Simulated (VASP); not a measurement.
# SrO (Fm-3m) in VASP: single point with r2SCAN

Aim: the single point of SrO with r2SCAN.

Everything below comes from runs of VASP 6.6.1. Logs are shortened: lines on timing, memory, paths and dates and some standing lists are left out, and cuts for length are marked.

## (1) The cell of the first run

Symmetry: Fm-3m, No. 225, cubic system. Conventional cell: a = 5.160 Å, b = 5.160 Å, c = 5.160 Å, α = 90.00°, β = 90.00°, γ = 90.00°. Sr (site symmetry m-3m) has 6 O at 2.58 Å within 3.4 Å. O (site symmetry m-3m) has 6 Sr at 2.58 Å within 3.4 Å.

## (2) Single point, r2SCAN, non-collinear spin, zero start, spin-orbit coupling

Contents of POSCAR:

```
SrO
1.0
    0.0000000000      2.5800000000      2.5800000000
    2.5800000000      0.0000000000      2.5800000000
    2.5800000000      2.5800000000      0.0000000000
Sr O
1 1
Direct
    0.0000000000      0.0000000000      0.0000000000
    0.5000000000      0.5000000000      0.5000000000
```

Contents of INCAR.step1:

```
SYSTEM = SrO
PREC = Accurate ; ENCUT = 660
ISMEAR = 0 ; SIGMA = 0.01
LREAL = .False. ; LASPH = .True.
NELM = 200 ; MAGMOM = 0 0 0 0 0 0
LSORBIT = .True. ; GGA_COMPAT = .False.
NBANDS = 28 ; GGA = PE
ALGO = Normal ; EDIFF = 1E-5
LWAVE = .True. ; LCHARG = .False.
```

Contents of INCAR.step2:

```
SYSTEM = SrO
PREC = Accurate ; ENCUT = 660
EDIFF = 1E-6 ; ISMEAR = 0
SIGMA = 0.01 ; LREAL = .False.
LASPH = .True. ; NELM = 200
ALGO = Normal ; ISIF = 2
LWAVE = .False. ; LCHARG = .False.
MAGMOM = 0 0 0 0 0 0 ; LORBIT = 11
LSORBIT = .True. ; GGA_COMPAT = .False.
LORBMOM = .True. ; METAGGA = R2SCAN
LMIXTAU = .True. ; NBANDS = 28
ISTART = 1
```

Contents of KPOINTS:

```
Automatic mesh
0
Gamma
  6 6 6
  0 0 0
```

Potentials or basis: VASP PAW PBE potentials, release 64 (Sr_sv, O).

Run with:

```sh
cat potpaw_PBE.64/Sr_sv/POTCAR potpaw_PBE.64/O/POTCAR > POTCAR
cp INCAR.step1 INCAR
mpirun -np 1 vasp_ncl > vasp.out
cp INCAR.step2 INCAR
mpirun -np 1 vasp_ncl > vasp.out
```

OUTCAR:

```text
SYSTEM = SrO
   PREC = Accurate
   ENCUT = 660
   EDIFF = 1E-6
   ISMEAR = 0
   LREAL = .False.
   LASPH = .True.
   NELM = 200
   ISIF = 2
   LORBIT = 11
   LSORBIT = .True.
   METAGGA = R2SCAN
   ISTART = 1

 ion  position               nearest neighbor table
   1  0.000  0.000  0.000-   2 2.58   2 2.58   2 2.58   2 2.58   2 2.58   2 2.58
   2  0.500  0.500  0.500-   1 2.58   1 2.58   1 2.58   1 2.58   1 2.58   1 2.58

  LATTYP: Found a face centered cubic cell.
 ALAT       =     5.1600000000

  Lattice vectors:

 A1 = (   0.0000000000,   2.5800000000,   2.5800000000)
 A2 = (   2.5800000000,   0.0000000000,   2.5800000000)
 A3 = (   2.5800000000,   2.5800000000,   0.0000000000)

Analysis of symmetry for initial positions (statically):
=====================================================================
 Subroutine PRICEL returns:
 Original cell was already a primitive cell.

 Routine SETGRP: Setting up the symmetry group for a
 face centered cubic supercell.

 Subroutine GETGRP returns: Found 48 space group operations
 (whereof 48 operations were pure point group operations)
 out of a pool of 48 trial point group operations.

The static configuration has the point symmetry O_h .

Analysis of symmetry for dynamics (positions and initial velocities):
=====================================================================
 Subroutine PRICEL returns:
 Original cell was already a primitive cell.

 Routine SETGRP: Setting up the symmetry group for a
 face centered cubic supercell.

 Subroutine GETGRP returns: Found 48 space group operations
 (whereof 48 operations were pure point group operations)
 out of a pool of 48 trial point group operations.

The dynamic configuration has the point symmetry O_h .

Analysis of structural, dynamic, and magnetic symmetry:
=====================================================================
 Subroutine PRICEL returns:
 Original cell was already a primitive cell.

 Routine SETGRP: Setting up the symmetry group for a
 face centered cubic supercell.

 Subroutine GETGRP returns: Found 48 space group operations
 (whereof 48 operations were pure point group operations)
 out of a pool of 48 trial point group operations.

The overall configuration has the point symmetry O_h .

 Subroutine INISYM returns: Found 48 space group operations
 (whereof 48 operations are pure point group operations),
 and found     1 'primitive' translations

----------------------------------------------------------------------------------------

                                     Primitive cell

  volume of cell :      34.3470

  direct lattice vectors                    reciprocal lattice vectors
     0.000000000  2.580000000  2.580000000    -0.193798450  0.193798450  0.193798450
     2.580000000  0.000000000  2.580000000     0.193798450 -0.193798450  0.193798450
     2.580000000  2.580000000  0.000000000     0.193798450  0.193798450 -0.193798450

  length of vectors
     3.648670991  3.648670991  3.648670991     0.335668761  0.335668761  0.335668761

  position of ions in fractional coordinates (direct lattice)
     0.000000000  0.000000000  0.000000000
     0.500000000  0.500000000  0.500000000

  ion indices of the primitive-cell ions
   primitive index   ion index
                 1           1
                 2           2

----------------------------------------------------------------------------------------

 KPOINTS: Automatic mesh

Automatic generation of k-mesh.
 Grid dimensions read from file:
 generate k-points for:    6    6    6

 Generating k-lattice:

  Cartesian coordinates                     Fractional coordinates (reciprocal lattice)
    -0.032299742  0.032299742  0.032299742     0.166666667  0.000000000  0.000000000
     0.032299742 -0.032299742  0.032299742     0.000000000  0.166666667  0.000000000
     0.032299742  0.032299742 -0.032299742     0.000000000  0.000000000  0.166666667

  Length of vectors
     0.055944794  0.055944794  0.055944794

  Shift w.r.t. Gamma in fractional coordinates (k-lattice)
     0.000000000  0.000000000  0.000000000

 Subroutine IBZKPT returns following result:
 ===========================================

 Found     16 irreducible k-points:

 Following reciprocal coordinates:
            Coordinates               Weight
  0.000000  0.000000  0.000000      1.000000
  0.166667  0.000000  0.000000      8.000000
  0.333333  0.000000  0.000000      8.000000
  0.500000  0.000000  0.000000      4.000000
  0.166667  0.166667  0.000000      6.000000
[... 38 lines left out ...]
   TEBEG  =    0.0;   TEEND  =   0.0 temperature during run
   PSTRESS=    0.0 pullay stress
   NELECT =      16.0000    total number of electrons
   NUPDOWN=      -1.0000    fix difference up-down
   EMIN   =  10.00;   EMAX   =-10.00  energy-range for DOS
   EFERMI =   0.00;   METHOD = LEGACY
   ISMEAR =     0;   SIGMA  =   0.01  broadening in eV -4-tet -1-fermi 0-gaus
   EFERMI_NEDOS =   21; number of points for ismear=-14 and -15
   IALGO  =     38    algorithm
   IMIX   =      4    mixing-type and parameters
     AMIX     =   0.40;   BMIX     =  1.00
     AMIX_MAG =   1.60;   BMIX_MAG =  1.00
  volume/ion in A,a.u.               =      17.17       115.89
  Fermi-wavevector in a.u.,A,eV,Ry     =   1.269069  2.398192 21.912663  1.610535
  Thomas-Fermi vector in A             =   2.402130
   LORBIT       =     11    0 simple, 1 ext, 2 COOP (PROOUT), +10 PAW based schemes
   METAGGA = R2SCAN    functional components
   LHFCALC =     F    Hartree Fock is set to
   AEXX    =    0.0000 exact exchange contribution
   IVDW    =     0    specifies the selected vdW correction
   LEPSILON=     F    determine dielectric tensor
   LRPA    =     F    only Hartree local field effects (RPA)
 Gauss-broadening in eV      SIGMA  =   0.01
  energy-cutoff  :      660.00
  volume of cell :       34.35
 maximum number of plane-waves:      2726
 NGX is ok and might be reduce to    32

 number of electron      15.9999999 magnetization      -0.0000000      0.0000000      0.0000000

 number of electron      15.9999999 magnetization       0.0000000     -0.0000000     -0.0000000

 Free energy of the ion-electron system (eV)
  ---------------------------------------------------
  ext. energy  EPLUGINS =         0.00000000
  ---------------------------------------------------
  free energy    TOTEN  =       -27.14100328 eV

  energy without entropy =      -27.14100328  energy(sigma->0) =      -27.14100328

 E-fermi :   1.4617     XC(G=0): -10.5313

 val. band max:        1.3100032668   @ k =   0.0000   0.0000   0.0000
 cond. band min:       5.0413099877   @ k =   0.5000   0.5000   0.0000
 fundamental gap:      3.7313067209
 Fermi energy:         1.4616787367

 k-point     1 :       0.0000    0.0000    0.0000
  band No.  band energies     occupation
      1     -32.2121      1.00000
      2     -32.2121      1.00000
      3     -14.7235      1.00000
      4     -14.7235      1.00000
      5     -14.0175      1.00000
      6     -14.0175      1.00000
[... 485 lines left out ...]
     27      15.2213      0.00000
     28      15.2213      0.00000

------------------------ aborting loop because EDIFF is reached ----------------------------------------

  FORCE on cell =-STRESS in cart. coord.  units (eV):
  Direction    XX          YY          ZZ          XY          YZ          ZX
  --------------------------------------------------------------------------------------
  -------------------------------------------------------------------------------------
  Total        0.0840416      0.0840416      0.0840416     -0.0000000     -0.0000000      0.0000000
  in kB        3.9202697      3.9202697      3.9202697     -0.0000000     -0.0000000      0.0000000
  external PRESSURE =       3.9202697 kB  Pullay stress =       0.0000000 kB

 VOLUME and BASIS-vectors are now :
 -----------------------------------------------------------------------------
  energy-cutoff  :      660.00
  volume of cell :       34.35
      direct lattice vectors                 reciprocal lattice vectors
     0.000000000  2.580000000  2.580000000    -0.193798450  0.193798450  0.193798450
     2.580000000  0.000000000  2.580000000     0.193798450 -0.193798450  0.193798450
     2.580000000  2.580000000  0.000000000     0.193798450  0.193798450 -0.193798450

 POSITION                                       TOTAL-FORCE (eV/Angst)
 -----------------------------------------------------------------------------------
      0.00000      0.00000      0.00000        -0.000000      0.000000      0.000000
      2.58000      2.58000      2.58000         0.000000     -0.000000     -0.000000
 -----------------------------------------------------------------------------------
    total drift:                               -0.000000     -0.000000     -0.000000

  FREE ENERGIE OF THE ION-ELECTRON SYSTEM (eV)
  ---------------------------------------------------
  free  energy   TOTEN  =       -27.1410032832 eV

  energy  without entropy=      -27.1410032832  energy(sigma->0) =      -27.14100328

 orbital moment (x)

 # of ion     p       d       tot
 ----------------------------------------
  1         0.000  -0.000   0.000
  2         0.000   0.000   0.000
 ----------------------------------------
            0.000  -0.000   0.000

 orbital moment (y)

 # of ion     p       d       tot
 ----------------------------------------
  1         0.000   0.000   0.000
  2         0.000   0.000   0.000
 ----------------------------------------
            0.000   0.000   0.000

 orbital moment (z)

 # of ion     p       d       tot
 ----------------------------------------
  1         0.000   0.000   0.000
  2         0.000   0.000   0.000
 ----------------------------------------
            0.000   0.000   0.000

 Spin-Orbit-Coupling matrix elements

 Ion:    1  E_soc:     -0.1631155
 l=   1
     0.0000000    -0.0271622    -0.0271622
    -0.0271622     0.0000000    -0.0271622
    -0.0271622    -0.0271622     0.0000000
 l=   2
     0.0000000    -0.0000014     0.0000000    -0.0000014    -0.0000223
    -0.0000014     0.0000000    -0.0000167    -0.0000014    -0.0000056
     0.0000000    -0.0000167     0.0000000    -0.0000167     0.0000000
    -0.0000014    -0.0000014    -0.0000167     0.0000000    -0.0000056
    -0.0000223    -0.0000056     0.0000000    -0.0000056     0.0000000
 l=   3
     0.0000000     0.0000000     0.0000000     0.0000000     0.0000000     0.0000000     0.0000000
     0.0000000     0.0000000     0.0000000     0.0000000     0.0000000     0.0000000     0.0000000
     0.0000000     0.0000000     0.0000000     0.0000000     0.0000000     0.0000000     0.0000000
     0.0000000     0.0000000     0.0000000     0.0000000     0.0000000     0.0000000     0.0000000
     0.0000000     0.0000000     0.0000000     0.0000000     0.0000000     0.0000000     0.0000000
     0.0000000     0.0000000     0.0000000     0.0000000     0.0000000     0.0000000     0.0000000
     0.0000000     0.0000000     0.0000000     0.0000000     0.0000000     0.0000000     0.0000000

 Ion:    2  E_soc:     -0.0002861
 l=   1
     0.0000000    -0.0000477    -0.0000477
    -0.0000477     0.0000000    -0.0000477
    -0.0000477    -0.0000477     0.0000000
 l=   2
     0.0000000     0.0000000     0.0000000     0.0000000     0.0000000
     0.0000000     0.0000000     0.0000000     0.0000000     0.0000000
     0.0000000     0.0000000     0.0000000     0.0000000     0.0000000
     0.0000000     0.0000000     0.0000000     0.0000000     0.0000000
     0.0000000     0.0000000     0.0000000     0.0000000     0.0000000
 l=   3
     0.0000000     0.0000000     0.0000000     0.0000000     0.0000000     0.0000000     0.0000000
     0.0000000     0.0000000     0.0000000     0.0000000     0.0000000     0.0000000     0.0000000
     0.0000000     0.0000000     0.0000000     0.0000000     0.0000000     0.0000000     0.0000000
     0.0000000     0.0000000     0.0000000     0.0000000     0.0000000     0.0000000     0.0000000
     0.0000000     0.0000000     0.0000000     0.0000000     0.0000000     0.0000000     0.0000000
     0.0000000     0.0000000     0.0000000     0.0000000     0.0000000     0.0000000     0.0000000
     0.0000000     0.0000000     0.0000000     0.0000000     0.0000000     0.0000000     0.0000000

 total charge

# of ion       s       p       d       tot
------------------------------------------
    1        2.014   5.918   0.236   8.168
    2        1.550   3.449   0.000   5.000
--------------------------------------------------
tot          3.565   9.368   0.236  13.168

 magnetization (x)

# of ion       s       p       d       tot
------------------------------------------
    1       -0.000   0.000   0.000  -0.000
    2       -0.000  -0.000   0.000  -0.000
--------------------------------------------------
tot         -0.000  -0.000   0.000  -0.000

 magnetization (y)

# of ion       s       p       d       tot
------------------------------------------
    1        0.000   0.000   0.000   0.000
    2        0.000  -0.000   0.000  -0.000
--------------------------------------------------
tot          0.000  -0.000   0.000   0.000

 magnetization (z)

# of ion       s       p       d       tot
------------------------------------------
    1       -0.000   0.000   0.000  -0.000
    2       -0.000   0.000   0.000  -0.000
--------------------------------------------------
tot         -0.000   0.000   0.000  -0.000
```

Run time: 2.3 min. Hardware: 1 thread of Intel Xeon 8481C, shared host; peak memory 0.37 GiB.

Results:

```yaml
Free_energy: -27.1410 eV
Pressure: 0.4 GPa
Net_moment: 0.00 μB per cell
Valence_electrons_inside_the_program's_atomic_spheres: Sr 8.17; O 5.00
```

Moments on the atoms (μB; x, y, z):
```
Sr  0.00 0.00 0.00
O   0.00 0.00 0.00
```

Caveat: the PAW data sets were made with another functional, which shifts forces and pressure a little.
